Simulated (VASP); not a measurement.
Input of a VASP 6.6.1 run:

The input INCAR:

```
PREC = Accurate ; ENCUT = 600
EDIFF = 1E-6 ; ISMEAR = -1
SIGMA = 0.05 ; LREAL = F
LASPH = T ; NELM = 150
ALGO = Normal ; ISIF = 3
LWAVE = F ; LCHARG = F
ISPIN = 2 ; MAGMOM = 2 1
LORBIT = 11 ; LMAXMIX = 4
GGA = PS ; IBRION = 2
NSW = 60 ; EDIFFG = -0.01
PSTRESS = 100.0
```

The input KPOINTS:

```
Automatic mesh
0
Gamma
  9 9 9
```

The input POSCAR:

```
TiCo
1.0
    2.9861109900      0.0000000000      0.0000000000
    0.0000000000      2.9861109900      0.0000000000
    0.0000000000      0.0000000000      2.9861109900
Co Ti
1 1
Direct
    0.5000000000      0.5000000000      0.5000000000
    0.0000000000      0.0000000000      0.0000000000
```

Potentials or basis: VASP PAW PBE potentials, release 64 (Co, Ti_sv).

Command:

```console
$ cat potpaw_PBE.64/Co/POTCAR potpaw_PBE.64/Ti_sv/POTCAR > POTCAR
$ mpirun -np 1 vasp_std > vasp.out
```

Problem. What does it give for the space group after relaxing (to 0.1 Å)?

Solution. Pm-3m (No. 221).

Problem. What does it give for the net moment?

Solution. 0.50 μB per cell.

Step by step:
```
step  energy change (eV)  largest force (eV/Å)  pressure (GPa)  volume (Å³)
   1              0.0000                0.0000           -8.66        26.63
   2              0.5203                0.0000           50.13        21.09
   3             -0.0077                0.0000            9.32        24.17
   4             -0.0040                0.0000            9.77        24.11
   5             -0.0010                0.0000           10.25        24.06
   6             -0.0047                0.0000            9.82        24.12
   7             -0.0030                0.0000            9.98        24.09
```

Caveat: the cell is relaxed towards a set pressure, so the run minimises the enthalpy, not the energy; the PAW data sets were made with another functional, which shifts forces and pressure a little.

The PBEsol cell relaxation behind this (2 atoms in its input) took 3 min of wall time on one MPI rank of Intel Xeon Platinum 8259CL (Skylake/Cascade Lake). The host was shared, so the time is rough.
